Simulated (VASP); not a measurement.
# KLi (Fd-3m) in VASP: single point with PBE

Aim: the single point of KLi with PBE.

All numbers are computed with VASP 6.6.1; they aren't measurements. Logs are shortened: lines on timing, memory, paths and dates and some standing lists are left out, and cuts for length are marked.

## (1) The cell of the first run

The structure is cubic, space group Fd-3m (No. 227). The conventional cell has a = 7.485 Å, b = 7.485 Å, c = 7.485 Å, α = 90.00°, β = 90.00°, γ = 90.00°. K (site symmetry -43m) has 4 K at 3.24 Å and 10 Li at 3.24 to 3.74 Å within 4.3 Å. Within 4.3 Å of Li (site symmetry -43m) lie 10 K at 3.24 to 3.74 Å and 4 Li at 3.24 Å.

## (2) Single point, PBE

Contents of INCAR:

```
ALGO     = Normal         # electronic algorithm
EDIFF    = 1E-6           # SCF threshold, eV
ENCUT    = 750            # plane-wave cutoff, eV
GGA      = PE             # functional
GGA_COMPAT= F            
ISIF     = 2              # what is computed and relaxed
ISMEAR   = 0              # smearing method
LASPH    = T              # aspherical terms in the spheres
LCHARG   = F              # write CHGCAR
LREAL    = F              # projectors in reciprocal space
LWAVE    = F              # write WAVECAR
NBANDS   = 20             # bands
NELM     = 120            # most SCF steps
PREC     = Accurate       # precision mode
SIGMA    = 0.1            # smearing width, eV
```

Contents of KPOINTS:

```
k-points
0
Gamma
  4 4 4
```

Contents of POSCAR:

```
KLi
1.0
    0.0000000000      3.7424758808      3.7424758808
    3.7424758808      0.0000000000      3.7424758808
    3.7424758808      3.7424758808      0.0000000000
K Li
2 2
Direct
    0.5000000000      0.5000000000      0.5000000000
    0.7500000000      0.7500000000      0.7500000000
    0.0000000000      0.0000000000      0.0000000000
    0.2500000000      0.2500000000      0.2500000000
```

Potentials or basis: VASP PAW PBE potentials, release 64 (K_sv, Li_sv).

Command:

```sh
> cat potpaw_PBE.64/K_sv/POTCAR potpaw_PBE.64/Li_sv/POTCAR > POTCAR
> mpirun -np 1 vasp_std > vasp.out
```

OUTCAR:

```text
EDIFF = 1E-6
   ENCUT = 750
   GGA = PE
   ISIF = 2
   ISMEAR = 0
   LASPH = T
   LREAL = F
   NELM = 120
   PREC = Accurate

 ion  position               nearest neighbor table
   1  0.500  0.500  0.500-   2 3.24   2 3.24   2 3.24   2 3.24
   2  0.750  0.750  0.750-   1 3.24   1 3.24   1 3.24   1 3.24
   3  0.000  0.000  0.000-
   4  0.250  0.250  0.250-

  LATTYP: Found a face centered cubic cell.
 ALAT       =     7.4849517616

  Lattice vectors:

 A1 = (   0.0000000000,   3.7424758808,   3.7424758808)
 A2 = (   3.7424758808,   0.0000000000,   3.7424758808)
 A3 = (   3.7424758808,   3.7424758808,   0.0000000000)

Analysis of symmetry for initial positions (statically):
=====================================================================
 Subroutine PRICEL returns:
 Original cell was already a primitive cell.

 Routine SETGRP: Setting up the symmetry group for a
 face centered cubic supercell.

 Subroutine GETGRP returns: Found 48 space group operations
 (whereof 24 operations were pure point group operations)
 out of a pool of 48 trial point group operations.

The static configuration has the point symmetry T_d .
 The point group associated with its full space group is O_h .

Analysis of symmetry for dynamics (positions and initial velocities):
=====================================================================
 Subroutine PRICEL returns:
 Original cell was already a primitive cell.

 Routine SETGRP: Setting up the symmetry group for a
 face centered cubic supercell.

 Subroutine GETGRP returns: Found 48 space group operations
 (whereof 24 operations were pure point group operations)
 out of a pool of 48 trial point group operations.

The dynamic configuration has the point symmetry T_d .
 The point group associated with its full space group is O_h .

 Subroutine INISYM returns: Found 48 space group operations
 (whereof 24 operations are pure point group operations),
 and found     1 'primitive' translations

----------------------------------------------------------------------------------------

                                     Primitive cell

  volume of cell :     104.8352

  direct lattice vectors                    reciprocal lattice vectors
     0.000000000  3.742475881  3.742475881    -0.133601395  0.133601395  0.133601395
     3.742475881  0.000000000  3.742475881     0.133601395 -0.133601395  0.133601395
     3.742475881  3.742475881  0.000000000     0.133601395  0.133601395 -0.133601395

  length of vectors
     5.292660147  5.292660147  5.292660147     0.231404405  0.231404405  0.231404405

  position of ions in fractional coordinates (direct lattice)
     0.500000000  0.500000000  0.500000000
     0.750000000  0.750000000  0.750000000
     0.000000000  0.000000000  0.000000000
     0.250000000  0.250000000  0.250000000

  ion indices of the primitive-cell ions
   primitive index   ion index
                 1           1
                 2           2
                 3           3
                 4           4

----------------------------------------------------------------------------------------

 KPOINTS: k-points

Automatic generation of k-mesh.
 Grid dimensions read from file:
 generate k-points for:    4    4    4

 Generating k-lattice:

  Cartesian coordinates                     Fractional coordinates (reciprocal lattice)
    -0.033400349  0.033400349  0.033400349     0.250000000  0.000000000  0.000000000
     0.033400349 -0.033400349  0.033400349     0.000000000  0.250000000  0.000000000
     0.033400349  0.033400349 -0.033400349     0.000000000  0.000000000  0.250000000

  Length of vectors
     0.057851101  0.057851101  0.057851101

  Shift w.r.t. Gamma in fractional coordinates (k-lattice)
     0.000000000  0.000000000  0.000000000

 Subroutine IBZKPT returns following result:
 ===========================================

 Found      8 irreducible k-points:

 Following reciprocal coordinates:
            Coordinates               Weight
  0.000000  0.000000  0.000000      1.000000
  0.250000  0.000000  0.000000      8.000000
  0.500000  0.000000  0.000000      4.000000
  0.250000  0.250000  0.000000      6.000000
  0.500000  0.250000  0.000000     24.000000
 -0.250000  0.250000  0.000000     12.000000
  0.500000  0.500000  0.000000      3.000000
 -0.250000  0.500000  0.250000      6.000000
   k-points           NKPTS =      8   k-points in BZ     NKDIM =      8   number of bands    NBANDS=     20
   number of dos      NEDOS =    301   number of ions     NIONS =      4
   total plane-waves  NPLWV = 110592
   dimension x,y,z NGX =    48 NGY =   48 NGZ =   48
   dimension x,y,z NGXF=    96 NGYF=   96 NGZF=   96
   ions per type =               2   2
   NGX,Y,Z   is equivalent  to a cutoff of  15.08, 15.08, 15.08 a.u.
   NGXF,Y,Z  is equivalent  to a cutoff of  30.15, 30.15, 30.15 a.u.
 SYSTEM =  unknown system
   PREC   = accura    normal or accurate (medium, high low for compatibility)
   ISTART =      0    job   : 0-new  1-cont  2-samecut
   ICHARG =      2    charge: 1-file 2-atom 10-const
   ISPIN  =      1    spin polarized calculation?
   LNONCOLLINEAR =      F non collinear calculations
   LSORBIT =      F    spin-orbit coupling
   LASPH  =      T    aspherical Exc in radial PAW
   ENCUT  =  750.0 eV  55.12 Ry    7.42 a.u.  11.82 11.82 11.82*2*pi/ulx,y,z
   NELM   =    120;   NELMIN=  2; NELMDL= -5     # of ELM steps
   EDIFF  = 0.1E-05   stopping-criterion for ELM
   LREAL  =      F    real-space projection
   EDIFFG = 0.1E-04   stopping-criterion for IOM
   NSW    =      0    number of steps for IOM
   IBRION =     -1    ionic relax: 0-MD 1-quasi-New 2-CG
   NFREE  =      0    steps in history (QN), initial steepest desc. (CG)
   ISIF   =      2    stress and relaxation
   ISYM   =      2    0-nonsym 1-usesym 2-fastsym
   POTIM  = 0.5000    time-step for ionic-motion
   TEBEG  =    0.0;   TEEND  =   0.0 temperature during run
   PSTRESS=    0.0 pullay stress
   NELECT =      24.0000    total number of electrons
   NUPDOWN=      -1.0000    fix difference up-down
   EMIN   =  10.00;   EMAX   =-10.00  energy-range for DOS
   EFERMI =   0.00;   METHOD = LEGACY
   ISMEAR =     0;   SIGMA  =   0.10  broadening in eV -4-tet -1-fermi 0-gaus
   EFERMI_NEDOS =   21; number of points for ismear=-14 and -15
   IALGO  =     38    algorithm
   IMIX   =      4    mixing-type and parameters
     AMIX     =   0.40;   BMIX     =  1.00
     AMIX_MAG =   1.60;   BMIX_MAG =  1.00
  volume/ion in A,a.u.               =      26.21       176.87
  Fermi-wavevector in a.u.,A,eV,Ry     =   1.001481  1.892525 13.646168  1.002965
  Thomas-Fermi vector in A             =   2.133906
   LORBIT       =      0    0 simple, 1 ext, 2 COOP (PROOUT), +10 PAW based schemes
   GGA     = PE    functional components
   LHFCALC =     F    Hartree Fock is set to
   AEXX    =    0.0000 exact exchange contribution
   IVDW    =     0    specifies the selected vdW correction
   LEPSILON=     F    determine dielectric tensor
   LRPA    =     F    only Hartree local field effects (RPA)
 non-spin polarized calculation
 Gauss-broadening in eV      SIGMA  =   0.10
  energy-cutoff  :      750.00
  volume of cell :      104.84
 maximum number of plane-waves:      4916
   NGX = 23   NGY = 23   NGZ = 23

 number of electron      23.9999996 magnetization

 Free energy of the ion-electron system (eV)
  ---------------------------------------------------
  ext. energy  EPLUGINS =         0.00000000
  ---------------------------------------------------
  free energy    TOTEN  =        -4.05173995 eV

  energy without entropy =       -4.02125099  energy(sigma->0) =       -4.03649547

 E-fermi :   1.7835     XC(G=0):  -7.7041

 val. band max:        1.7559036654   @ k =  -0.2500   0.5000   0.2500
 cond. band min:       1.8059755067   @ k =  -0.2500   0.2500   0.0000
 fundamental gap:      0.0500718413
 Fermi energy:         1.7834977155

 k-point     1 :       0.0000    0.0000    0.0000
  band No.  band energies     occupation
      1     -44.9731      2.00000
      2     -44.9668      2.00000
      3     -30.1533      2.00000
      4     -29.9301      2.00000
      5     -13.8067      2.00000
      6     -13.8067      2.00000
[... 12 lines left out ...]
     19       4.3626      0.00000
     20       8.1916      0.00000

 k-point     2 :       0.2500    0.0000    0.0000
  band No.  band energies     occupation
      1     -44.9725      2.00000
      2     -44.9675      2.00000
      3     -30.1301      2.00000
      4     -29.9536      2.00000
      5     -13.8418      2.00000
      6     -13.8418      2.00000
[... 12 lines left out ...]
     19       5.3871      0.00000
     20       7.5408      0.00000

 k-point     3 :       0.5000    0.0000    0.0000
  band No.  band energies     occupation
      1     -44.9715      2.00000
      2     -44.9684      2.00000
      3     -30.0978      2.00000
      4     -29.9863      2.00000
      5     -13.8724      2.00000
      6     -13.8724      2.00000
[... 12 lines left out ...]
     19       5.9868      0.00000
     20       6.0243      0.00000

 k-point     4 :       0.2500    0.2500    0.0000
  band No.  band energies     occupation
      1     -44.9722      2.00000
      2     -44.9677      2.00000
      3     -30.1208      2.00000
      4     -29.9630      2.00000
      5     -13.8817      2.00000
      6     -13.8817      2.00000
[... 12 lines left out ...]
     19       5.3389      0.00000
     20       8.2623      0.00000

 k-point     5 :       0.5000    0.2500    0.0000
  band No.  band energies     occupation
      1     -44.9711      2.00000
      2     -44.9688      2.00000
      3     -30.0816      2.00000
      4     -30.0027      2.00000
      5     -13.9400      2.00000
      6     -13.9088      2.00000
[... 12 lines left out ...]
     19       6.1577      0.00000
     20       7.0382      0.00000

 k-point     6 :      -0.2500    0.2500    0.0000
  band No.  band energies     occupation
      1     -44.9715      2.00000
      2     -44.9684      2.00000
      3     -30.0979      2.00000
      4     -29.9863      2.00000
      5     -13.9336      2.00000
      6     -13.8728      2.00000
[... 12 lines left out ...]
     19       5.9647      0.00000
     20       7.1743      0.00000

 k-point     7 :       0.5000    0.5000    0.0000
  band No.  band energies     occupation
      1     -44.9700      2.00000
      2     -44.9700      2.00000
      3     -30.0422      2.00000
      4     -30.0422      2.00000
      5     -13.9415      2.00000
      6     -13.9415      2.00000
[... 12 lines left out ...]
     19       6.5095      0.00000
     20       6.5095      0.00000

 k-point     8 :      -0.2500    0.5000    0.2500
  band No.  band energies     occupation
      1     -44.9700      2.00000
      2     -44.9700      2.00000
      3     -30.0422      2.00000
      4     -30.0422      2.00000
      5     -13.9456      2.00000
      6     -13.9456      2.00000
[... 12 lines left out ...]
     19       6.5009      0.00000
     20       6.5009      0.00000

------------------------ aborting loop because EDIFF is reached ----------------------------------------

  FORCE on cell =-STRESS in cart. coord.  units (eV):
  Direction    XX          YY          ZZ          XY          YZ          ZX
  --------------------------------------------------------------------------------------
  -------------------------------------------------------------------------------------
  Total        4.9542305      4.9542305      4.9542305     -0.0000000      0.0000000      0.0000000
  in kB       75.7146225     75.7146225     75.7146225     -0.0000000      0.0000000      0.0000000
  external PRESSURE =      75.7146225 kB  Pullay stress =       0.0000000 kB

 VOLUME and BASIS-vectors are now :
 -----------------------------------------------------------------------------
  energy-cutoff  :      750.00
  volume of cell :      104.84
      direct lattice vectors                 reciprocal lattice vectors
     0.000000000  3.742475881  3.742475881    -0.133601395  0.133601395  0.133601395
     3.742475881  0.000000000  3.742475881     0.133601395 -0.133601395  0.133601395
     3.742475881  3.742475881  0.000000000     0.133601395  0.133601395 -0.133601395

 POSITION                                       TOTAL-FORCE (eV/Angst)
 -----------------------------------------------------------------------------------
      3.74248      3.74248      3.74248        -0.000000      0.000000      0.000000
      5.61371      5.61371      5.61371         0.000000      0.000000      0.000000
      0.00000      0.00000      0.00000         0.000000     -0.000000     -0.000000
      1.87124      1.87124      1.87124        -0.000000     -0.000000      0.000000
 -----------------------------------------------------------------------------------
    total drift:                               -0.000000     -0.000000     -0.000000

  FREE ENERGIE OF THE ION-ELECTRON SYSTEM (eV)
  ---------------------------------------------------
  free  energy   TOTEN  =        -4.0517399458 eV

  energy  without entropy=       -4.0212509918  energy(sigma->0) =       -4.03649547
```

Wall time 32 s (1 thread of Intel Xeon 8481C, shared host); peak memory 0.31 GiB.

What came out:

```yaml
Free_energy: -4.0517 eV
Pressure: 7.6 GPa
Band_gap_on_the_k_mesh: zero (bands 12 and 13 overlap by 1.73 eV)
```

Caveat: the k points lie up to 0.36 Å⁻¹ apart, too coarse for converged energies and pressures of a metal.

The gap in the log of VASP goes by the Fermi energy; the results here count the filled bands.